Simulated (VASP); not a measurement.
# MoN2 (P6_3/mmc) in VASP: further runs

Runs on MoN2. Level: r2SCAN. Tasks: single point.

Everything below comes from runs of VASP 6.6.1. Logs are shortened: lines on timing, memory, paths and dates and some standing lists are left out, and cuts for length are marked.

## 1. The cell of the first run

It takes space group P6_3/mmc (No. 194, hexagonal). The conventional cell has a = 3.022 Å, b = 3.022 Å, c = 7.103 Å, α = 90.00°, β = 90.00°, γ = 120.00°. Within 2.7 Å of Mo (site symmetry -6m2) lie 8 N at 2.03 to 2.51 Å. N (site symmetry 3m) has 4 Mo at 2.03 to 2.51 Å and 4 N at 2.08 to 2.28 Å within 2.7 Å.

## 2. Single point, r2SCAN

POSCAR reads:

```
MoN2
1.0
    3.0219440297      0.0000000000      0.0000000000
   -1.5109720149      2.6170802986      0.0000000000
    0.0000000000      0.0000000000      7.1034343913
Mo N
2 4
Direct
    0.3333333333      0.6666666667      0.2500000000
    0.6666666667      0.3333333333      0.7500000000
    0.3333333333      0.6666666667      0.6034119696
    0.6666666667      0.3333333333      0.1034119696
    0.3333333333      0.6666666667      0.8965880304
    0.6666666667      0.3333333333      0.3965880304
```

INCAR.step1 reads:

```
SYSTEM = MoN2
PREC     = Accurate       ! precision mode
ENCUT    = 520            ! plane-wave cutoff, eV
ISMEAR   = -1             ! smearing method
SIGMA    = 0.1            ! smearing width, eV
LREAL    = .FALSE.        ! projectors in reciprocal space
LASPH    = .TRUE.         ! aspherical terms in the spheres
NELM     = 100            ! most SCF steps
NBANDS   = 33             ! bands
GGA      = PE             ! functional
ALGO     = Normal         ! electronic algorithm
EDIFF    = 1E-4           ! SCF threshold, eV
LWAVE    = .TRUE.         ! write WAVECAR
LCHARG   = .FALSE.        ! write CHGCAR
```

INCAR.step2 reads:

```
SYSTEM = MoN2
PREC     = Accurate       ! precision mode
ENCUT    = 520            ! plane-wave cutoff, eV
EDIFF    = 1E-7           ! SCF threshold, eV
ISMEAR   = -1             ! smearing method
SIGMA    = 0.1            ! smearing width, eV
LREAL    = .FALSE.        ! projectors in reciprocal space
LASPH    = .TRUE.         ! aspherical terms in the spheres
NELM     = 100            ! most SCF steps
ALGO     = Normal         ! electronic algorithm
ISIF     = 2              ! what is computed and relaxed
LWAVE    = .FALSE.        ! write WAVECAR
LCHARG   = .TRUE.         ! write CHGCAR
METAGGA  = R2SCAN         ! meta-GGA
LMIXTAU  = .TRUE.       
LELF     = .TRUE.         ! ELF
LVHAR    = .TRUE.       
NBANDS   = 33             ! bands
ISTART   = 1
```

KPOINTS reads:

```
regular mesh
0
G
  15 15 6
  0 0 0
```

Potentials or basis: VASP PAW PBE potentials, release 64 (Mo_sv, N).

Run with:

```
$ cat potpaw_PBE.64/Mo_sv/POTCAR potpaw_PBE.64/N/POTCAR > POTCAR
$ cp INCAR.step1 INCAR
$ mpirun -np 1 vasp_std > vasp.out
$ cp INCAR.step2 INCAR
$ mpirun -np 1 vasp_std > vasp.out
```

OUTCAR:

```text
SYSTEM = MoN2
   PREC = Accurate
   ENCUT = 520
   EDIFF = 1E-7
   ISMEAR = -1
   LREAL = .FALSE.
   LASPH = .TRUE.
   NELM = 100
   ISIF = 2
   METAGGA = R2SCAN
   ISTART = 1

 ion  position               nearest neighbor table
   1  0.333  0.667  0.250-   4 2.03   6 2.03   4 2.03   6 2.03   4 2.03   6 2.03   5 2.51   3 2.51

   2  0.667  0.333  0.750-   3 2.03   5 2.03   3 2.03   5 2.03   3 2.03   5 2.03   4 2.51   6 2.51

   3  0.333  0.667  0.603-   2 2.03   2 2.03   2 2.03   1 2.51
   4  0.667  0.333  0.103-   1 2.03   1 2.03   1 2.03   2 2.51
   5  0.333  0.667  0.897-   2 2.03   2 2.03   2 2.03   1 2.51
   6  0.667  0.333  0.397-   1 2.03   1 2.03   1 2.03   2 2.51

  LATTYP: Found a hexagonal cell.
 ALAT       =     3.0219440297
 C/A-ratio  =     2.3506174573

  Lattice vectors:

 A1 = (   3.0219440297,   0.0000000000,   0.0000000000)
 A2 = (  -1.5109720149,   2.6170802986,   0.0000000000)
 A3 = (   0.0000000000,   0.0000000000,   7.1034343913)

Analysis of symmetry for initial positions (statically):
=====================================================================
 Subroutine PRICEL returns:
 Original cell was already a primitive cell.

 Routine SETGRP: Setting up the symmetry group for a
 hexagonal supercell.

 Subroutine GETGRP returns: Found 24 space group operations
 (whereof 12 operations were pure point group operations)
 out of a pool of 24 trial point group operations.

The static configuration has the point symmetry D_3d.
 The point group associated with its full space group is D_6h.

Analysis of symmetry for dynamics (positions and initial velocities):
=====================================================================
 Subroutine PRICEL returns:
 Original cell was already a primitive cell.

 Routine SETGRP: Setting up the symmetry group for a
 hexagonal supercell.

 Subroutine GETGRP returns: Found 24 space group operations
 (whereof 12 operations were pure point group operations)
 out of a pool of 24 trial point group operations.

The dynamic configuration has the point symmetry D_3d.
 The point group associated with its full space group is D_6h.

 Subroutine INISYM returns: Found 24 space group operations
 (whereof 12 operations are pure point group operations),
 and found     1 'primitive' translations

----------------------------------------------------------------------------------------

                                     Primitive cell

  volume of cell :      56.1787

  direct lattice vectors                    reciprocal lattice vectors
     3.021944030  0.000000000  0.000000000     0.330912813  0.191052602  0.000000000
    -1.510972015  2.617080299  0.000000000     0.000000000  0.382105203  0.000000000
     0.000000000  0.000000000  7.103434391     0.000000000  0.000000000  0.140776974

  length of vectors
     3.021944030  3.021944030  7.103434391     0.382105203  0.382105203  0.140776974

  position of ions in fractional coordinates (direct lattice)
     0.333333333  0.666666667  0.250000000
     0.666666667  0.333333333  0.750000000
     0.333333333  0.666666667  0.603411970
     0.666666667  0.333333333  0.103411970
     0.333333333  0.666666667  0.896588030
     0.666666667  0.333333333  0.396588030

  ion indices of the primitive-cell ions
   primitive index   ion index
                 1           1
                 2           2
                 3           3
                 4           4
                 5           5
                 6           6

----------------------------------------------------------------------------------------

 KPOINTS: regular mesh

Automatic generation of k-mesh.
 Grid dimensions read from file:
 generate k-points for:   15   15    6

 Generating k-lattice:

  Cartesian coordinates                     Fractional coordinates (reciprocal lattice)
     0.022060854  0.012736840  0.000000000     0.066666667  0.000000000  0.000000000
     0.000000000  0.025473680  0.000000000     0.000000000  0.066666667  0.000000000
     0.000000000  0.000000000  0.023462829     0.000000000  0.000000000  0.166666667

  Length of vectors
     0.025473680  0.025473680  0.023462829

  Shift w.r.t. Gamma in fractional coordinates (k-lattice)
     0.000000000  0.000000000  0.000000000

 Subroutine IBZKPT returns following result:
 ===========================================

 Found    108 irreducible k-points:

 Following reciprocal coordinates:
            Coordinates               Weight
  0.000000  0.000000  0.000000      1.000000
  0.066667  0.000000  0.000000      6.000000
  0.133333  0.000000  0.000000      6.000000
  0.200000  0.000000  0.000000      6.000000
  0.266667  0.000000  0.000000      6.000000
  0.333333  0.000000  0.000000      6.000000
[... 16 lines left out ...]
  0.333333  0.200000  0.000000     12.000000
  0.400000  0.200000  0.000000      6.000000
 [... further k-points ...]
   k-points           NKPTS =    108   k-points in BZ     NKDIM =    108   number of bands    NBANDS=     33
   number of dos      NEDOS =    301   number of ions     NIONS =      6
   total plane-waves  NPLWV =  31104
   dimension x,y,z NGX =    24 NGY =   24 NGZ =   54
   dimension x,y,z NGXF=    48 NGYF=   48 NGZF=  108
   ions per type =               2   4
   NGX,Y,Z   is equivalent  to a cutoff of  13.20, 13.20, 12.64 a.u.
   NGXF,Y,Z  is equivalent  to a cutoff of  26.41, 26.41, 25.28 a.u.
 SYSTEM =  MoN2
   PREC   = accura    normal or accurate (medium, high low for compatibility)
   ISTART =      1    job   : 0-new  1-cont  2-samecut
   ICHARG =      0    charge: 1-file 2-atom 10-const
   ISPIN  =      1    spin polarized calculation?
   LNONCOLLINEAR =      F non collinear calculations
   LSORBIT =      F    spin-orbit coupling
   LASPH  =      T    aspherical Exc in radial PAW
   ENCUT  =  520.0 eV  38.22 Ry    6.18 a.u.   5.62  5.62 13.21*2*pi/ulx,y,z
   NELM   =    100;   NELMIN=  2; NELMDL=  0     # of ELM steps
   EDIFF  = 0.1E-06   stopping-criterion for ELM
   LREAL  =      F    real-space projection
   EDIFFG = 0.1E-05   stopping-criterion for IOM
   NSW    =      0    number of steps for IOM
   IBRION =     -1    ionic relax: 0-MD 1-quasi-New 2-CG
   NFREE  =      0    steps in history (QN), initial steepest desc. (CG)
   ISIF   =      2    stress and relaxation
   ISYM   =      2    0-nonsym 1-usesym 2-fastsym
   POTIM  = 0.5000    time-step for ionic-motion
   TEBEG  =    0.0;   TEEND  =   0.0 temperature during run
   PSTRESS=    0.0 pullay stress
   NELECT =      48.0000    total number of electrons
   NUPDOWN=      -1.0000    fix difference up-down
   EMIN   =  10.00;   EMAX   =-10.00  energy-range for DOS
   EFERMI =   0.00;   METHOD = LEGACY
   ISMEAR =    -1;   SIGMA  =   0.10  broadening in eV -4-tet -1-fermi 0-gaus
   EFERMI_NEDOS =   21; number of points for ismear=-14 and -15
   IALGO  =     38    algorithm
   IMIX   =      4    mixing-type and parameters
     AMIX     =   0.40;   BMIX     =  1.00
     AMIX_MAG =   1.60;   BMIX_MAG =  1.00
  volume/ion in A,a.u.               =       9.36        63.19
  Fermi-wavevector in a.u.,A,eV,Ry     =   1.553452  2.935599 32.833777  2.413215
  Thomas-Fermi vector in A             =   2.657681
   LORBIT       =      0    0 simple, 1 ext, 2 COOP (PROOUT), +10 PAW based schemes
   METAGGA = R2SCAN    functional components
   LHFCALC =     F    Hartree Fock is set to
   AEXX    =    0.0000 exact exchange contribution
   IVDW    =     0    specifies the selected vdW correction
   LEPSILON=     F    determine dielectric tensor
   LRPA    =     F    only Hartree local field effects (RPA)
 non-spin polarized calculation
  energy-cutoff  :      520.00
  volume of cell :       56.18
 maximum number of plane-waves:      1539
 NGX is ok and might be reduce to    24
   NGX = 11   NGY = 11   NGZ = 27

 number of electron      47.9999994 magnetization

 Free energy of the ion-electron system (eV)
  ---------------------------------------------------
  ext. energy  EPLUGINS =         0.00000000
  ---------------------------------------------------
  free energy    TOTEN  =       -86.52875215 eV

  energy without entropy =      -86.48848353  energy(sigma->0) =      -86.50861784

 E-fermi :  10.4867     XC(G=0): -14.0408

 val. band max:       10.4808702058   @ k =   0.1333   0.1333   0.0000
 cond. band min:      10.4948505561   @ k =   0.2000   0.1333   0.0000
 fundamental gap:      0.0139803504
 Fermi energy:        10.4867393757

 k-point     1 :       0.0000    0.0000    0.0000
  band No.  band energies     occupation
      1     -53.6274      2.00000
      2     -53.6238      2.00000
      3     -27.0520      2.00000
      4     -26.9506      2.00000
      5     -26.7703      2.00000
      6     -26.7703      2.00000
[... 25 lines left out ...]
     32      13.9928      0.00000
     33      15.7727      0.00000

 k-point     2 :       0.0667    0.0000    0.0000
  band No.  band energies     occupation
      1     -53.6236      2.00000
      2     -53.6200      2.00000
      3     -27.0443      2.00000
      4     -26.9450      2.00000
      5     -26.8061      2.00000
      6     -26.8012      2.00000
[... 25 lines left out ...]
     32      14.2027      0.00000
     33      15.7051      0.00000

 k-point     3 :       0.1333    0.0000    0.0000
  band No.  band energies     occupation
      1     -53.6127      2.00000
      2     -53.6093      2.00000
      3     -27.0223      2.00000
      4     -26.9290      2.00000
      5     -26.9064      2.00000
      6     -26.9020      2.00000
[... 25 lines left out ...]
     32      14.6008      0.00000
     33      15.5538      0.00000

 k-point     4 :       0.2000    0.0000    0.0000
  band No.  band energies     occupation
      1     -53.5966      2.00000
      2     -53.5936      2.00000
      3     -27.0517      2.00000
      4     -27.0476      2.00000
      5     -26.9894      2.00000
      6     -26.9056      2.00000
[... 673 lines left out ...]
     32      15.6993      0.00000
     33      16.4565      0.00000

 k-point    23 :       0.3333    0.2000    0.0000
  band No.  band energies     occupation
      1     -53.5334      2.00000
      2     -53.5325      2.00000
      3     -27.4609      2.00000
      4     -27.4572      2.00000
      5     -27.0836      2.00000
      6     -27.0747      2.00000
[... 25 lines left out ...]
     32      15.8185      0.00000
     33      16.6158      0.00000

 k-point    24 :       0.4000    0.2000    0.0000
  band No.  band energies     occupation
      1     -53.5302      2.00000
      2     -53.5294      2.00000
      3     -27.4775      2.00000
      4     -27.4732      2.00000
      5     -27.1001      2.00000
      6     -27.0909      2.00000
[... 25 lines left out ...]
     32      15.8485      0.00000
     33      16.6664      0.00000

 [... further k-points ...]
[... 5 lines left out ...]
  --------------------------------------------------------------------------------------
  -------------------------------------------------------------------------------------
  Total        7.6763888      7.6763888      7.5472887     -0.0000000      0.0000000      0.0000000
  in kB      218.9251771    218.9251771    215.2433327     -0.0000000      0.0000000      0.0000000
  external PRESSURE =     217.6978956 kB  Pullay stress =       0.0000000 kB

 VOLUME and BASIS-vectors are now :
 -----------------------------------------------------------------------------
  energy-cutoff  :      520.00
  volume of cell :       56.18
      direct lattice vectors                 reciprocal lattice vectors
     3.021944030  0.000000000  0.000000000     0.330912813  0.191052602  0.000000000
    -1.510972015  2.617080299  0.000000000     0.000000000  0.382105203  0.000000000
     0.000000000  0.000000000  7.103434391     0.000000000  0.000000000  0.140776974

 POSITION                                       TOTAL-FORCE (eV/Angst)
 -----------------------------------------------------------------------------------
     -0.00000      1.74472      1.77586         0.000000     -0.000000      0.000000
      1.51097      0.87236      5.32758         0.000000      0.000000      0.000000
     -0.00000      1.74472      4.28630         0.000000     -0.000000     -0.069305
      1.51097      0.87236      0.73458        -0.000000      0.000000     -0.069305
     -0.00000      1.74472      6.36885         0.000000     -0.000000      0.069305
      1.51097      0.87236      2.81714        -0.000000      0.000000      0.069305
 -----------------------------------------------------------------------------------
    total drift:                               -0.000000      0.000000     -0.000000

  FREE ENERGIE OF THE ION-ELECTRON SYSTEM (eV)
  ---------------------------------------------------
  free  energy   TOTEN  =       -86.5287521481 eV

  energy  without entropy=      -86.4884835291  energy(sigma->0) =      -86.50861784
```

Run time: 10 min. Hardware: 1 thread of Intel Xeon Platinum 8259CL at 2.50GHz (Skylake/Cascade Lake), shared host; peak memory 0.29 GiB.

What came out:

```yaml
Free_energy: -86.5288 eV
Pressure: 21.8 GPa
Largest_force: 0.069 eV/Å
Band_gap_on_the_k_mesh: zero (bands 24 and 25 overlap by 1.82 eV)
```

Forces on the atoms (eV/Å):
```
Mo   0.000  0.000  0.000
Mo   0.000  0.000  0.000
N    0.000  0.000 -0.069
N    0.000  0.000 -0.069
N    0.000  0.000  0.069
N    0.000  0.000  0.069
```

Caveat: the cell stands under pressure; the PAW data sets were made with another functional, which shifts forces and pressure a little.

## 3. Single point, r2SCAN

This run uses another cell than the first one, of 9.39 Å³/atom.

POSCAR reads:

```
MoN2
1.0
    3.0133666534      0.0000000000      0.0000000000
   -1.5066833267      2.6096520728      0.0000000000
    0.0000000000      0.0000000000      7.1636419587
Mo N
2 4
Direct
    0.3333333333      0.6666666667      0.2500000000
    0.6666666667      0.3333333333      0.7500000000
    0.3333333333      0.6666666667      0.6042362125
    0.6666666667      0.3333333333      0.1042362125
    0.3333333333      0.6666666667      0.8957637875
    0.6666666667      0.3333333333      0.3957637875
```

INCAR.step1 reads:

```
SYSTEM = MoN2
PREC = Accurate ; ENCUT = 520
ISMEAR = 0 ; SIGMA = 0.1
LREAL = .FALSE. ; LASPH = .TRUE.
NELM = 100 ; NBANDS = 33
GGA = PE ; ALGO = Normal
EDIFF = 1E-4 ; LWAVE = .TRUE.
LCHARG = .FALSE.
```

INCAR.step2 reads:

```
SYSTEM = MoN2
PREC = Accurate ; ENCUT = 520
EDIFF = 1E-7 ; ISMEAR = 0
SIGMA = 0.1 ; LREAL = .FALSE.
LASPH = .TRUE. ; NELM = 100
ALGO = Normal ; ISIF = 2
LWAVE = .FALSE. ; LCHARG = .FALSE.
METAGGA = R2SCAN ; LMIXTAU = .TRUE.
NBANDS = 33 ; ISTART = 1
```

KPOINTS reads:

```
Automatic mesh
0
G
  9 9 4
  0 0 0
```

Potentials or basis: VASP PAW PBE potentials, release 64 (Mo_sv, N).

Run with:

```
$ cat potpaw_PBE.64/Mo_sv/POTCAR potpaw_PBE.64/N/POTCAR > POTCAR
$ cp INCAR.step1 INCAR
$ mpirun -np 1 vasp_std > vasp.out
$ cp INCAR.step2 INCAR
$ mpirun -np 1 vasp_std > vasp.out
```

It took 3.7 min on 1 thread of Intel Xeon Platinum 8259CL at 2.50GHz (Skylake/Cascade Lake), shared host; peak memory 0.21 GiB.

It converged, with:

| Property | Result |
| --- | --- |
| Free energy | -86.5227 eV |
| Pressure | 21.8 GPa |
| Largest force | 0.071 eV/Å |
| Band gap on the k mesh | zero (bands 24 and 25 overlap by 1.61 eV) |

Forces in eV/Å, atoms in the order of the input:
```
Mo   0.000  0.000  0.000
Mo   0.000  0.000  0.000
N    0.000  0.000 -0.071
N    0.000  0.000 -0.071
N    0.000  0.000  0.071
N    0.000  0.000  0.071
```

Stress tensor (GPa, compression positive):
```
21.91  0.00  0.00
 0.00 21.91  0.00
 0.00  0.00 21.49
```

Levels at points of the mesh, in eV from the Fermi level:
```csv
k point,band 21,band 22,band 23,band 24,band 25,band 26,band 27,band 28
"(0.00, 0.00, 0.00)",-3.04,-2.90,-1.46,0.27,2.18,2.61,2.61,2.76
"(0.00, 0.00, 0.50)",-3.81,-3.81,0.90,0.90,1.90,1.90,3.03,3.03
```

Caveat: the cell stands under pressure; the PAW data sets were made with another functional, which shifts forces and pressure a little.
